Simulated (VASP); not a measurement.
# SiSe in VASP: further runs

The runs below take SiSe through single point, relaxation of cell and atoms, with PBE, r2SCAN+rVV10, r2SCAN.

All numbers are computed with VASP 6.6.1; they aren't measurements. Logs are shortened: lines on timing, memory, paths and dates and some standing lists are left out, and cuts for length are marked.

## (1) The cell of the first run

The typed cell holds 2 atoms: a = 3.595 Å, b = 3.595 Å, c = 3.599 Å, α = 90.00°, β = 90.00°, γ = 120.00°.

## (2) Single point, PBE (atoms moved at random)

Input file INCAR:

```
  PREC = Accurate
  ENCUT = 520
  EDIFF = 1E-6
  ISMEAR = -1
  SIGMA = 0.05
  LREAL = F
  LASPH = T
  NELM = 100
  ALGO = Normal
  ISIF = 2
  LWAVE = F
  LCHARG = F
  GGA = PE
  NBANDS = 12
```

Input file KPOINTS:

```
Automatic mesh
0
Gamma
  9 9 7
```

Input file POSCAR:

```
SiSe
1.0
    3.5952000000      0.0000000000      0.0000000000
   -1.7976000000      3.1135300000      0.0000000000
    0.0000000000      0.0000000000      3.5987300000
Si Se
1 1
Direct
    0.6609040000      0.3391970000      0.4980790000
    0.0048590000     -0.0027150000      0.0001690000
```

Potentials or basis: VASP PAW PBE potentials, release 64 (Si, Se).

Command:

```
cat potpaw_PBE.64/Si/POTCAR potpaw_PBE.64/Se/POTCAR > POTCAR
mpirun -np 1 vasp_std > vasp.out
```

OUTCAR:

```text
PREC = Accurate
   ENCUT = 520
   EDIFF = 1E-6
   ISMEAR = -1
   LREAL = F
   LASPH = T
   NELM = 100
   ISIF = 2
   GGA = PE

 ion  position               nearest neighbor table
   1  0.661  0.339  0.498-   2 2.72   2 2.72   2 2.73   2 2.73   2 2.79   2 2.80
   2  0.005  0.997  0.000-   1 2.72   1 2.72   1 2.73   1 2.73   1 2.79   1 2.80

  LATTYP: Found a hexagonal cell.
 ALAT       =     3.5952000000
 C/A-ratio  =     1.0009818647

  Lattice vectors:

 A1 = (   3.5952000000,   0.0000000000,   0.0000000000)
 A2 = (  -1.7976000000,   3.1135300000,   0.0000000000)
 A3 = (   0.0000000000,   0.0000000000,   3.5987300000)

Analysis of symmetry for initial positions (statically):
=====================================================================
 Subroutine PRICEL returns:
 Original cell was already a primitive cell.

 Routine SETGRP: Setting up the symmetry group for a
 hexagonal supercell.

 Subroutine GETGRP returns: Found  1 space group operations
 (whereof  1 operations were pure point group operations)
 out of a pool of 24 trial point group operations.

The static configuration has the point symmetry C_1 .

Analysis of symmetry for dynamics (positions and initial velocities):
=====================================================================
 Subroutine PRICEL returns:
 Original cell was already a primitive cell.

 Routine SETGRP: Setting up the symmetry group for a
 hexagonal supercell.

 Subroutine GETGRP returns: Found  1 space group operations
 (whereof  1 operations were pure point group operations)
 out of a pool of 24 trial point group operations.

The dynamic configuration has the point symmetry C_1 .

 Subroutine INISYM returns: Found  1 space group operations
 (whereof  1 operations are pure point group operations),
 and found     1 'primitive' translations

----------------------------------------------------------------------------------------

                                     Primitive cell

  volume of cell :      40.2833

  direct lattice vectors                    reciprocal lattice vectors
     3.595200000  0.000000000  0.000000000     0.278148643  0.160589427  0.000000000
    -1.797600000  3.113530000  0.000000000     0.000000000  0.321178855  0.000000000
     0.000000000  0.000000000  3.598730000     0.000000000  0.000000000  0.277875806
[... 89 lines left out ...]
   NFREE  =      0    steps in history (QN), initial steepest desc. (CG)
   ISIF   =      2    stress and relaxation
   ISYM   =      2    0-nonsym 1-usesym 2-fastsym
   POTIM  = 0.5000    time-step for ionic-motion
   TEBEG  =    0.0;   TEEND  =   0.0 temperature during run
   PSTRESS=    0.0 pullay stress
   NELECT =      10.0000    total number of electrons
   NUPDOWN=      -1.0000    fix difference up-down
   EMIN   =  10.00;   EMAX   =-10.00  energy-range for DOS
   EFERMI =   0.00;   METHOD = LEGACY
   ISMEAR =    -1;   SIGMA  =   0.05  broadening in eV -4-tet -1-fermi 0-gaus
   EFERMI_NEDOS =   21; number of points for ismear=-14 and -15
   IALGO  =     38    algorithm
   IMIX   =      4    mixing-type and parameters
     AMIX     =   0.40;   BMIX     =  1.00
     AMIX_MAG =   1.60;   BMIX_MAG =  1.00
  volume/ion in A,a.u.               =      20.14       135.92
  Fermi-wavevector in a.u.,A,eV,Ry     =   1.028884  1.944309 14.403156  1.058602
  Thomas-Fermi vector in A             =   2.162903
   LORBIT       =      0    0 simple, 1 ext, 2 COOP (PROOUT), +10 PAW based schemes
   GGA     = PE    functional components
   LHFCALC =     F    Hartree Fock is set to
   AEXX    =    0.0000 exact exchange contribution
   IVDW    =     0    specifies the selected vdW correction
   LEPSILON=     F    determine dielectric tensor
   LRPA    =     F    only Hartree local field effects (RPA)
 non-spin polarized calculation
  energy-cutoff  :      520.00
  volume of cell :       40.28
 maximum number of plane-waves:      1113
   NGX = 13   NGY = 13   NGZ = 13

 number of electron      10.0000001 magnetization

 Free energy of the ion-electron system (eV)
  ---------------------------------------------------
  ext. energy  EPLUGINS =         0.00000000
  ---------------------------------------------------
  free energy    TOTEN  =        -8.40679256 eV

  energy without entropy =       -8.39882671  energy(sigma->0) =       -8.40280963

 E-fermi :   6.2310     XC(G=0): -10.0946

 val. band max:        6.2278975996   @ k =  -0.4444   0.4444   0.1429
 cond. band min:       6.2757458489   @ k =   0.0000   0.4444   0.1429
 fundamental gap:      0.0478482493
 Fermi energy:         6.2310471279

 k-point     1 :       0.0000    0.0000    0.0000
  band No.  band energies     occupation
      1      -9.0959      2.00000
      2       1.4370      2.00000
      3       2.4709      2.00000
      4       4.2542      2.00000
      5       4.5088      2.00000
      6       8.8429      0.00000
      7       9.2268      0.00000
      8       9.6510      0.00000
      9      12.8995      0.00000
     10      14.1637      0.00000
     11      16.5876      0.00000
     12      16.9956      0.00000
[... 331 lines left out ...]
 k-point    24 :      -0.1111    0.4444    0.0000
  band No.  band energies     occupation
      1      -7.7431      2.00000
      2      -2.1218      2.00000
      3       2.0283      2.00000
      4       3.9934      2.00000
      5       5.2228      2.00000
      6       7.9693      0.00000
      7       8.5481      0.00000
      8      10.6299      0.00000
      9      11.3406      0.00000
     10      14.5990      0.00000
     11      15.0878      0.00000
     12      18.5852      0.00000

 [... further k-points ...]

------------------------ aborting loop because EDIFF is reached ----------------------------------------

  FORCE on cell =-STRESS in cart. coord.  units (eV):
  Direction    XX          YY          ZZ          XY          YZ          ZX
  --------------------------------------------------------------------------------------
  -------------------------------------------------------------------------------------
  Total        0.0378008      0.0540324      0.2467471      0.0142790     -0.0032856      0.0068282
  in kB        1.5034417      2.1490164      9.8138012      0.5679146     -0.1306752      0.2715752
  external PRESSURE =       4.4887531 kB  Pullay stress =       0.0000000 kB

 VOLUME and BASIS-vectors are now :
 -----------------------------------------------------------------------------
  energy-cutoff  :      520.00
  volume of cell :       40.28
      direct lattice vectors                 reciprocal lattice vectors
     3.595200000  0.000000000  0.000000000     0.278148643  0.160589427  0.000000000
    -1.797600000  3.113530000  0.000000000     0.000000000  0.321178855  0.000000000
     0.000000000  0.000000000  3.598730000     0.000000000  0.000000000  0.277875806

 POSITION                                       TOTAL-FORCE (eV/Angst)
 -----------------------------------------------------------------------------------
      1.76634      1.05610      1.79245         0.067673     -0.034734     -0.024722
     -1.77525      3.10508      0.00061        -0.067673      0.034734      0.024722
 -----------------------------------------------------------------------------------
    total drift:                               -0.000000     -0.000005     -0.000003

  FREE ENERGIE OF THE ION-ELECTRON SYSTEM (eV)
  ---------------------------------------------------
  free  energy   TOTEN  =        -8.4067925557 eV

  energy  without entropy=       -8.3988267060  energy(sigma->0) =       -8.40280963
```

OSZICAR:

```text
N       E                     dE             d eps       ncg     rms          rms(c)
DAV:   1     0.186830893919E+02    0.18683E+02   -0.42763E+03  6816   0.704E+02
DAV:   2    -0.722668612143E+01   -0.25910E+02   -0.24680E+02  8960   0.106E+02
DAV:   3    -0.843845682474E+01   -0.12118E+01   -0.12003E+01  8692   0.194E+01
DAV:   4    -0.844493859806E+01   -0.64818E-02   -0.64808E-02  7832   0.181E+00
DAV:   5    -0.844498096698E+01   -0.42369E-04   -0.42369E-04  8696   0.149E-01    0.397E+00
DAV:   6    -0.840739966667E+01    0.37581E-01   -0.12568E-01  7756   0.127E+00    0.242E+00
DAV:   7    -0.840664963715E+01    0.75003E-03   -0.18627E-02  8576   0.674E-01    0.755E-01
DAV:   8    -0.840673269978E+01   -0.83063E-04   -0.26849E-03  7928   0.248E-01    0.720E-02
DAV:   9    -0.840679120694E+01   -0.58507E-04   -0.31285E-04  8404   0.952E-02    0.498E-02
DAV:  10    -0.840679250510E+01   -0.12982E-05   -0.62735E-05  8008   0.379E-02    0.177E-02
DAV:  11    -0.840679255568E+01   -0.50580E-07   -0.30661E-06  8244   0.106E-02
   1 F= -.84067926E+01 E0= -.84028096E+01  d E =-.796585E-02
```

stdout:

```text
POSCAR found type information on POSCAR SiSe
 POSCAR found :  2 types and       2 ions
 scaLAPACK will be used
 LDA part: xc-table for (Slater+PW92), standard interpolation
 POSCAR, INCAR and KPOINTS ok, starting setup
 FFT: planning ... GRIDC
 FFT: planning ... GRID_SOFT
 FFT: planning ... GRID
 WAVECAR not read
 entering main loop
```

Run time: 2.9 min. Hardware: 1 thread of AMD EPYC 7R13, shared host; peak memory 0.24 GiB.

Results:

```
Free energy            : -8.4068 eV
Pressure               : 0.4 GPa
Largest force          : 0.080 eV/Å
Band gap on the k mesh : zero (bands 5 and 6 overlap by 2.89 eV)
```

Forces on the atoms (eV/Å):
```
Si   0.068 -0.035 -0.025
Se  -0.068  0.035  0.025
```

Levels at points of the mesh, in eV from the Fermi level:
```
           k point  band 1  band 2  band 3  band 4  band 5  band 6  band 7  band 8  band 9  band 10
(0.00, 0.00, 0.00)  -15.33   -4.79   -3.76   -1.98   -1.72    2.61    3.00    3.42    6.67     7.93
```

Caveat: the cell differs from its parent crystal (atoms moved at random).

## (3) Relaxation of cell and atoms, r2SCAN+rVV10

Input file POSCAR:

```
SiSe
1.0
    3.5952000000      0.0000000000      0.0000000000
   -1.7976000000      3.1135300000      0.0000000000
    0.0000000000      0.0000000000      3.5987300000
Si Se
1 1
Direct
    0.6666700000      0.3333300000      0.5000000000
    0.0000000000      0.0000000000      0.0000000000
```

Input file INCAR.step1:

```
SYSTEM = SiSe
PREC     = Accurate       ! precision mode
ENCUT    = 600            ! plane-wave cutoff, eV
ISMEAR   = -1             ! smearing method
SIGMA    = 0.05           ! smearing width, eV
LREAL    = .False.        ! projectors in reciprocal space
LASPH    = .True.         ! aspherical terms in the spheres
NELM     = 100            ! most SCF steps
GGA      = PE             ! functional
ALGO     = Normal         ! electronic algorithm
EDIFF    = 1E-4           ! SCF threshold, eV
LWAVE    = .True.         ! write WAVECAR
LCHARG   = .False.        ! write CHGCAR
```

Input file INCAR.step2:

```
SYSTEM = SiSe
PREC     = Accurate       ! precision mode
ENCUT    = 600            ! plane-wave cutoff, eV
EDIFF    = 1E-7           ! SCF threshold, eV
ISMEAR   = -1             ! smearing method
SIGMA    = 0.05           ! smearing width, eV
LREAL    = .False.        ! projectors in reciprocal space
LASPH    = .True.         ! aspherical terms in the spheres
NELM     = 100            ! most SCF steps
ALGO     = Normal         ! electronic algorithm
ISIF     = 3              ! what is computed and relaxed
LWAVE    = .False.        ! write WAVECAR
LCHARG   = .False.        ! write CHGCAR
METAGGA  = R2SCAN         ! meta-GGA
LMIXTAU  = .True.       
LUSE_VDW = .True.       
IVDW_NL  = 2            
BPARAM   = 11.95        
CPARAM   = 0.0093       
IBRION   = 2              ! ionic algorithm
NSW      = 60             ! ionic steps
EDIFFG   = -0.01          ! ionic threshold
ISTART   = 1
```

Input file KPOINTS:

```
regular mesh
0
Gamma
  9 9 7
  0 0 0
```

Potentials or basis: VASP PAW PBE potentials, release 64 (Si, Se).

Command:

```
cat potpaw_PBE.64/Si/POTCAR potpaw_PBE.64/Se/POTCAR > POTCAR
cp INCAR.step1 INCAR
mpirun -np 1 vasp_std > vasp.out
cp INCAR.step2 INCAR
mpirun -np 1 vasp_std > vasp.out
```

OUTCAR:

```text
SYSTEM = SiSe
   PREC = Accurate
   ENCUT = 600
   EDIFF = 1E-7
   ISMEAR = -1
   LREAL = .False.
   LASPH = .True.
   NELM = 100
   ISIF = 3
   METAGGA = R2SCAN
   IVDW_NL = 2
   BPARAM = 11.95
   IBRION = 2
   NSW = 60
   EDIFFG = -0.01
   ISTART = 1

 ion  position               nearest neighbor table
   1  0.667  0.333  0.500-   2 2.75   2 2.75   2 2.75   2 2.75   2 2.75   2 2.75
   2  0.000  0.000  0.000-   1 2.75   1 2.75   1 2.75   1 2.75   1 2.75   1 2.75

  LATTYP: Found a hexagonal cell.
 ALAT       =     3.5952000000
 C/A-ratio  =     1.0009818647

  Lattice vectors:

 A1 = (   3.5952000000,   0.0000000000,   0.0000000000)
[... 299 lines left out ...]

 val. band max:        6.2392862929   @ k =  -0.3333   0.2222   0.1429
 cond. band min:       6.3733489282   @ k =   0.4444  -0.0000   0.1429
 fundamental gap:      0.1340626352
 Fermi energy:         6.3078932781

 k-point     1 :       0.0000    0.0000    0.0000
  band No.  band energies     occupation
      1      -9.8575      2.00000
      2       1.4541      2.00000
      3       2.1169      2.00000
      4       4.2561      2.00000
      5       4.2562      2.00000
      6       9.2899      0.00000
      7       9.2900      0.00000
      8      10.1811      0.00000
      9      13.4629      0.00000
[... 265 lines left out ...]
 k-point    24 :       0.4444    0.3333    0.0000
  band No.  band energies     occupation
      1      -8.0394      2.00000
      2      -2.7921      2.00000
      3       0.5378      2.00000
      4       4.1851      2.00000
      5       6.5247      0.02585
      6       8.1307      0.00000
      7       8.3695      0.00000
      8      10.4226      0.00000
      9      12.6898      0.00000

 [... further k-points ...]

------------------------ aborting loop because EDIFF is reached ----------------------------------------

  FORCE on cell =-STRESS in cart. coord.  units (eV):
  Direction    XX          YY          ZZ          XY          YZ          ZX
  --------------------------------------------------------------------------------------
  -------------------------------------------------------------------------------------
  Total       -0.0016241     -0.0016174     -0.0071868      0.0000059      0.0000000      0.0000000
  in kB       -0.0652561     -0.0649838     -0.2887592      0.0002356      0.0000000      0.0000000
  external PRESSURE =      -0.1396664 kB  Pullay stress =       0.0000000 kB
[... 17 lines left out ...]
  FREE ENERGIE OF THE ION-ELECTRON SYSTEM (eV)
  ---------------------------------------------------
  free  energy   TOTEN  =       -22.1998434800 eV

  energy  without entropy=      -22.1931459390  energy(sigma->0) =      -22.19649471

 reached required accuracy - stopping structural energy minimisation
```

It took 20 min on 1 thread of Intel Xeon 8259CL, shared host; peak memory 0.33 GiB.

Results:

```yaml
Free_energy: -22.1998 eV
Relaxed_volume: 19.94 Å³/atom
Relaxed_cell: a = 3.574 Å, b = 3.574 Å, c = 3.604 Å, α = 90.00°, β = 90.00°, γ = 120.00°
Space_group_after_relaxing_to_0.1_Å: P-6m2 (No. 187)
Energy_gained_by_relaxing: 0.5 meV/atom
Ionic_steps: 4
Pressure_after_relaxing: 0.0 GPa
Band_gap_on_the_k_mesh: zero (bands 5 and 6 overlap by 3.19 eV)
```

Step by step:
```
step  energy change (eV)  largest force (eV/Å)  pressure (GPa)  volume (Å³)
   1              0.0000                0.0000           -0.48        40.28
   2             -0.0009                0.0000           -0.04        39.93
   3             -0.0010                0.0000            0.08        39.84
   4             -0.0010                0.0000           -0.01        39.88
```

Final structure:
```yaml
crystal:
  lattice:
    - [3.57449, 0.00000, 0.00000]
    - [-1.78724, 3.09559, 0.00000]
    - [0.00000, 0.00000, 3.60374]
  atoms:
    - { symbol: Si, position: [0.66667, 0.33333, 0.50000] }
    - { symbol: Se, position: [0.00000, 0.00000, 0.00000] }
```

Levels at points of the mesh, in eV from the Fermi level:
```tsv
k point	band 3	band 4	band 5	band 6	band 7	band 8
(0.00, 0.00, 0.00)	-4.19	-2.05	-2.05	2.98	2.98	3.87
```

Caveat: the PAW data sets were made with another functional, which shifts forces and pressure a little.

## (4) Single point, r2SCAN

POSCAR is that of step 3.

Input file INCAR.step1:

```
PREC = Accurate
ENCUT = 520
ISMEAR = -1
SIGMA = 0.05
LREAL = False
LASPH = True
NELM = 80
NBANDS = 12
GGA = PE
ALGO = Normal
EDIFF = 1E-4
LWAVE = True
LCHARG = False
```

Input file INCAR.step2:

```
PREC = Accurate
ENCUT = 520
EDIFF = 1E-6
ISMEAR = -1
SIGMA = 0.05
LREAL = False
LASPH = True
NELM = 80
ALGO = Normal
ISIF = 2
LWAVE = False
LCHARG = False
METAGGA = R2SCAN
LMIXTAU = True
NBANDS = 12
ISTART = 1
```

Input file KPOINTS:

```
Automatic mesh
0
Gamma
  5 5 4
```

Command:

```
cat potpaw_PBE.64/Si/POTCAR potpaw_PBE.64/Se/POTCAR > POTCAR
cp INCAR.step1 INCAR
mpirun -np 1 vasp_std > vasp.out
cp INCAR.step2 INCAR
mpirun -np 1 vasp_std > vasp.out
```

Wall time 83 s (1 thread of Intel Xeon 8259CL, shared host); peak memory 0.16 GiB.

It converged, with:

- Free energy: -22.4548 eV
- Pressure: -1.0 GPa
- Band gap on the k mesh: zero (bands 5 and 6 overlap by 3.17 eV)

Stress tensor (GPa, compression positive):
```
-0.47  0.00  0.00
 0.00 -0.47  0.00
 0.00  0.00 -2.15
```

Levels at points of the mesh, in eV from the Fermi level:
| k point | band 2 | band 3 | band 4 | band 5 | band 6 | band 7 | band 8 | band 9 |
| --- | --- | --- | --- | --- | --- | --- | --- | --- |
| (0.00, 0.00, 0.00) | -5.01 | -4.25 | -2.28 | -2.28 | 2.78 | 2.78 | 3.73 | 6.91 |
| (0.00, 0.00, 0.50) | -10.62 | -1.19 | -1.19 | 1.61 | 2.10 | 2.58 | 2.58 | 7.53 |

Caveat: the k points lie up to 0.44 Å⁻¹ apart, too coarse for converged energies and pressures of a metal; the PAW data sets were made with another functional, which shifts forces and pressure a little.

## (5) Overview

```csv
task,level,cell,k mesh,cutoff (eV),gap on the mesh (eV),pressure (GPa)
single point,PBE,"as given, atomic positions A",9 × 9 × 7,520,none,0.4
relaxation of cell and atoms,r2SCAN+rVV10,"relaxed, atomic positions B",9 × 9 × 7,600,none,0.0
single point,r2SCAN,"as given, atomic positions B",5 × 5 × 4,520,none,-1.0
```

Alike in all rows: potentials or basis VASP PAW PBE potentials, release 64 (Si, Se); no spin polarisation; smearing fermi-dirac 0.05 eV.

Caveats: some runs use coarse meshes; the PAW data sets were made with another functional, which shifts forces and pressure a little (at least some runs).

Total energies depend on the potentials used, so only differences within one code and one set of settings carry meaning.

The gap in the log of VASP goes by the Fermi energy; the results here count the filled bands.